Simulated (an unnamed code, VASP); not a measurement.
# Two plane-wave programs on SiSnSeS2

```
Si Sn Se S
1.0
     4.04673    0.00000    0.00000
    -2.02337    3.50457    0.00000
     0.00000    0.00000    8.67528
Si Sn Se S
1 1 1 2
Direct
  0.66667 0.33333 0.35884
  0.33333 0.66667 0.78061
  0.00000 0.00000 0.94485
  0.33333 0.66667 0.30710
  0.66667 0.33333 0.60860
```

Change from the starting cell: species swapped into the SmZnAgAs2 type (P3m1, No. 156).

Alike in both runs: functional PBE; k mesh 3 × 3 × 2; occupations gaussian, width 0.15 eV; no spin polarisation.

The unnamed code relaxed the structure, and its values are those at the end. VASP's run is a single point on that final structure, the one shown.

|  | VASP | unnamed code |
| --- | --- | --- |
| version | VASP 6.6.1 | unnamed code |
| potentials or method | VASP PAW PBE potentials, release 64 (Si, Sn_d, Se, S) | scalar-relativistic, plane waves, PAW |
| plane-wave cutoff (eV) | 500 | 420 |
| valence electrons in the cell | 36 | 46 |

```tsv
	VASP	unnamed code	unnamed code less VASP
gap on the k mesh at the Fermi level (eV)	none	none	-
pressure (GPa)	0.2	0.2	+0.04
rms of the force components (eV/Å)	0.042	0.034	-0.0086
```

A gap of «none» marks a metal or a gap that the smearing closes. VASP's potentials hold 36 valence electrons a cell and the unnamed code's 46, so a difference there can come from the potentials and not from the codes.

The k mesh is coarse, so the values compare programs but aren't converged.

Cost of the runs:

|  | unnamed code | VASP |
| --- | --- | --- |
| wall time | 25 s | not given |
| run on | 1 thread | 1 core |
| processor | Intel Xeon 6975P-C (Granite Rapids) | Intel Xeon 8259CL |
| launch command | `dft run input.yaml --threads 1 --pin off --max-ram 2560MiB --backend cpu --events-out ev --progress --plain --runs-dir out` | `mpirun -np 1 vasp_std > vasp.out` |

Each time is that of a single run on a host shared with other jobs, which can slow it. The unnamed code's time covers its whole relaxation, of 16 steps. The unnamed code was a development build. These times show the scale of the cost.
